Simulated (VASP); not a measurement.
# SrO (Fm-3m) in VASP: vibrations by perturbation theory with PBE

Aim: the vibrations by perturbation theory of SrO with PBE.

Program: VASP 6.6.1. These are calculated values, not measurements. Logs are shortened: lines on timing, memory, paths and dates and some standing lists are left out, and cuts for length are marked.

### Step 1. The cell of the first run

It takes space group Fm-3m (No. 225, cubic). The conventional cell has a = 5.195 Å, b = 5.195 Å, c = 5.195 Å, α = 90.00°, β = 90.00°, γ = 90.00°. Within 3.4 Å of Sr (site symmetry m-3m) lie 6 O at 2.60 Å. O (site symmetry m-3m) has 6 Sr at 2.60 Å within 3.4 Å.

### Step 2. Vibrations by perturbation theory, PBE

Input file INCAR:

```
SYSTEM = SrO
ALGO = Normal
EDIFF = 1E-8
ENCUT = 600
GGA = PE
GGA_COMPAT = .False.
IBRION = 8
ISIF = 2
ISMEAR = 0
LASPH = .True.
LCHARG = .True.
LREAL = .False.
LWAVE = .False.
NELM = 120
NSW = 1
PREC = Accurate
SIGMA = 0.01
```

Input file KPOINTS:

```
k-points
0
Gamma
  8 8 8
  0 0 0
```

Input file POSCAR:

```
SrO
1.0
    0.0000000000      2.5976066897      2.5976066897
    2.5976066897      0.0000000000      2.5976066897
    2.5976066897      2.5976066897      0.0000000000
Sr O
1 1
Direct
    0.0000000000      0.0000000000      0.0000000000
    0.5000000000      0.5000000000      0.5000000000
```

Potentials or basis: VASP PAW PBE potentials, release 64 (Sr_sv, O).

Launch:

```sh
cat potpaw_PBE.64/Sr_sv/POTCAR potpaw_PBE.64/O/POTCAR > POTCAR
mpirun -np 1 vasp_std > vasp.out
```

OUTCAR:

```text
SYSTEM = SrO
   EDIFF = 1E-8
   ENCUT = 600
   GGA = PE
   IBRION = 8
   ISIF = 2
   ISMEAR = 0
   LASPH = .True.
   LREAL = .False.
   NELM = 120
   NSW = 1
   PREC = Accurate

 ion  position               nearest neighbor table
   1  0.000  0.000  0.000-   2 2.60   2 2.60   2 2.60   2 2.60   2 2.60   2 2.60
   2  0.500  0.500  0.500-   1 2.60   1 2.60   1 2.60   1 2.60   1 2.60   1 2.60

  LATTYP: Found a face centered cubic cell.
 ALAT       =     5.1952133794

  Lattice vectors:

 A1 = (   0.0000000000,   2.5976066897,   2.5976066897)
 A2 = (   2.5976066897,   0.0000000000,   2.5976066897)
 A3 = (   2.5976066897,   2.5976066897,   0.0000000000)

Analysis of symmetry for initial positions (statically):
=====================================================================
 Subroutine PRICEL returns:
 Original cell was already a primitive cell.

 Routine SETGRP: Setting up the symmetry group for a
 face centered cubic supercell.

 Subroutine GETGRP returns: Found 48 space group operations
 (whereof 48 operations were pure point group operations)
 out of a pool of 48 trial point group operations.

The static configuration has the point symmetry O_h .

Analysis of symmetry for dynamics (positions and initial velocities):
=====================================================================
 Subroutine PRICEL returns:
 Original cell was already a primitive cell.

 Routine SETGRP: Setting up the symmetry group for a
 face centered cubic supercell.

 Subroutine GETGRP returns: Found 48 space group operations
 (whereof 48 operations were pure point group operations)
 out of a pool of 48 trial point group operations.

The dynamic configuration has the point symmetry O_h .

 Subroutine INISYM returns: Found 48 space group operations
 (whereof 48 operations are pure point group operations),
 and found     1 'primitive' translations

----------------------------------------------------------------------------------------

                                     Primitive cell

  volume of cell :      35.0550

  direct lattice vectors                    reciprocal lattice vectors
     0.000000000  2.597606690  2.597606690    -0.192484875  0.192484875  0.192484875
     2.597606690  0.000000000  2.597606690     0.192484875 -0.192484875  0.192484875
     2.597606690  2.597606690  0.000000000     0.192484875  0.192484875 -0.192484875

  length of vectors
     3.673570610  3.673570610  3.673570610     0.333393584  0.333393584  0.333393584

  position of ions in fractional coordinates (direct lattice)
     0.000000000  0.000000000  0.000000000
     0.500000000  0.500000000  0.500000000

  ion indices of the primitive-cell ions
   primitive index   ion index
                 1           1
                 2           2

----------------------------------------------------------------------------------------

 KPOINTS: k-points

Automatic generation of k-mesh.
 Grid dimensions read from file:
 generate k-points for:    8    8    8

 Generating k-lattice:

  Cartesian coordinates                     Fractional coordinates (reciprocal lattice)
    -0.024060609  0.024060609  0.024060609     0.125000000  0.000000000  0.000000000
     0.024060609 -0.024060609  0.024060609     0.000000000  0.125000000  0.000000000
     0.024060609  0.024060609 -0.024060609     0.000000000  0.000000000  0.125000000

  Length of vectors
     0.041674198  0.041674198  0.041674198

  Shift w.r.t. Gamma in fractional coordinates (k-lattice)
[... 84 lines left out ...]
 Gauss-broadening in eV      SIGMA  =   0.01
  energy-cutoff  :      600.00
  volume of cell :       35.06
 maximum number of plane-waves:      1211
 NGX is ok and might be reduce to    30

--------------------------------------- Ionic step        1  -------------------------------------------

 number of electron      16.0000000 magnetization

 Free energy of the ion-electron system (eV)
  ---------------------------------------------------
  ext. energy  EPLUGINS =         0.00000000
  ---------------------------------------------------
  free energy    TOTEN  =       -12.05630086 eV

  energy without entropy =      -12.05630086  energy(sigma->0) =      -12.05630086

 E-fermi :   1.5888     XC(G=0):  -9.8810

 val. band max:        1.5189005327   @ k =   0.0000   0.0000   0.0000
 cond. band min:       4.8005552009   @ k =   0.5000   0.5000   0.0000
 fundamental gap:      3.2816546682
 Fermi energy:         1.5887568323

 k-point     1 :       0.0000    0.0000    0.0000
  band No.  band energies     occupation
      1     -30.9796      2.00000
      2     -13.5321      2.00000
      3     -12.6479      2.00000
      4     -12.6479      2.00000
      5     -12.6479      2.00000
      6       1.5189      2.00000
      7       1.5189      2.00000
      8       1.5189      2.00000
      9       5.2859      0.00000
     10       7.6612      0.00000
     11       7.6612      0.00000
     12       7.6612      0.00000
[... 331 lines left out ...]
 k-point    24 :      -0.3750    0.2500    0.1250
  band No.  band energies     occupation
      1     -30.8410      2.00000
      2     -14.7031      2.00000
      3     -12.9984      2.00000
      4     -12.8539      2.00000
      5     -11.8034      2.00000
      6      -0.0187      2.00000
      7       0.6840      2.00000
      8       0.7476      2.00000
      9       7.7740      0.00000
     10       8.1287      0.00000
     11      10.5691      0.00000
     12      10.8173      0.00000

 [... further k-points ...]

------------------------ aborting loop because EDIFF is reached ----------------------------------------

  FORCE on cell =-STRESS in cart. coord.  units (eV):
  Direction    XX          YY          ZZ          XY          YZ          ZX
  --------------------------------------------------------------------------------------
  -------------------------------------------------------------------------------------
  Total        0.0893294      0.0893294      0.0893294     -0.0000000     -0.0000000     -0.0000000
  in kB        4.0827696      4.0827696      4.0827696     -0.0000000     -0.0000000     -0.0000000
  external PRESSURE =       4.0827696 kB  Pullay stress =       0.0000000 kB

 VOLUME and BASIS-vectors are now :
 -----------------------------------------------------------------------------
  energy-cutoff  :      600.00
  volume of cell :       35.06
      direct lattice vectors                 reciprocal lattice vectors
     0.000000000  2.597606690  2.597606690    -0.192484875  0.192484875  0.192484875
     2.597606690  0.000000000  2.597606690     0.192484875 -0.192484875  0.192484875
     2.597606690  2.597606690  0.000000000     0.192484875  0.192484875 -0.192484875

 POSITION                                       TOTAL-FORCE (eV/Angst)
 -----------------------------------------------------------------------------------
      0.00000      0.00000      0.00000        -0.000000     -0.000000     -0.000000
      2.59761      2.59761      2.59761         0.000000      0.000000      0.000000
 -----------------------------------------------------------------------------------
    total drift:                                0.000000      0.000000      0.000000

  FREE ENERGIE OF THE ION-ELECTRON SYSTEM (eV)
  ---------------------------------------------------
  free  energy   TOTEN  =       -12.0563008590 eV

  energy  without entropy=      -12.0563008590  energy(sigma->0) =      -12.05630086

[... ionic steps 2 to 3 ...]

--------------------------------------- Ionic step        4  -------------------------------------------

------------------------ aborting loop because EDIFF is reached ----------------------------------------

[... ionic steps 5 to 6 ...]

--------------------------------------- Ionic step        7  -------------------------------------------

 Free energy of the ion-electron system (eV)
  ---------------------------------------------------
  ---------------------------------------------------
  free energy    TOTEN  =        -0.36636846 eV

  energy without entropy =       -0.36636846

------------------------ aborting loop because EDIFF is reached ----------------------------------------

 INTERNAL STRAIN TENSOR  FOR ION    2  DIRECTION 1   (eV/Angst):
 -----------------------------------------------------------------------------
     0.00100  0.00000  0.00000
    -0.00000 -0.00327  0.00000
    -0.00000  0.00000 -0.00327

 INTERNAL STRAIN TENSOR FOR ION    2 for displacements in x,y,z  (eV/Angst):
          X           Y           Z          XY          YZ          ZX
  --------------------------------------------------------------------------------
  x     0.00000     0.00000     0.00000     0.00000     0.00000     0.00000
  y     0.00000     0.00000     0.00000     0.00000     0.00000     0.00000
  z     0.00000     0.00000     0.00000     0.00000     0.00000     0.00000

 SECOND DERIVATIVES (NOT SYMMETRIZED)
 ------------------------------------
               1X          1Y          1Z          2X          2Y          2Z
  1X    -1.900375    0.000000    0.000000    1.900375    0.000000    0.000000
  1Y     0.000000   -1.900375    0.000000    0.000000    1.900375    0.000000
  1Z     0.000000    0.000000   -1.900375    0.000000    0.000000    1.900375
  2X     1.909660    0.000000    0.000000   -1.909660    0.000000    0.000000
  2Y     0.000000    1.909660    0.000000    0.000000   -1.909660    0.000000
  2Z     0.000000    0.000000    1.909660    0.000000    0.000000   -1.909660

 Eigenvectors and eigenvalues of the dynamical matrix
 ----------------------------------------------------

   1 f  =    5.871188 THz    36.889764 2PiTHz  195.841762 cm-1    24.281273 meV
             X         Y         Z           dx          dy          dz
      0.000000  0.000000  0.000000    -0.000000   -0.392142   -0.000000
      2.597607  2.597607  2.597607     0.000000    0.919905    0.000000
[... 21 lines left out ...]
   6 f/i=    0.005161 THz     0.032429 2PiTHz    0.172163 cm-1     0.021345 meV
             X         Y         Z           dx          dy          dz
      0.000000  0.000000  0.000000     0.202361    0.796889    0.412603
      2.597607  2.597607  2.597607     0.086264    0.339703    0.175887

--------------------------------------------------------------------------------------------------------

 ELASTIC MODULI CONTR FROM IONIC RELAXATION (kBar)
 Direction    XX          YY          ZZ          XY          YZ          ZX
 --------------------------------------------------------------------------------
 XX           0.0000      0.0000      0.0000      0.0000      0.0000      0.0000
 YY           0.0000      0.0000      0.0000      0.0000      0.0000      0.0000
 ZZ           0.0000      0.0000      0.0000      0.0000      0.0000      0.0000
 XY           0.0000      0.0000      0.0000      0.0000      0.0000      0.0000
 YZ           0.0000      0.0000      0.0000      0.0000      0.0000      0.0000
 ZX           0.0000      0.0000      0.0000      0.0000      0.0000      0.0000
 --------------------------------------------------------------------------------
```

Run time: 3.4 min. Hardware: 1 thread of Intel Xeon 8481C, shared host; peak memory 0.25 GiB.

What came out:

```
Highest phonon frequency at Γ, LO-TO splitting left out : 196 cm⁻¹
```

Phonon frequencies in cm⁻¹ (negative: imaginary):
```tsv
q point	frequencies
(0.000, 0.000, 0.000)	0 0 0 196 196 196
```
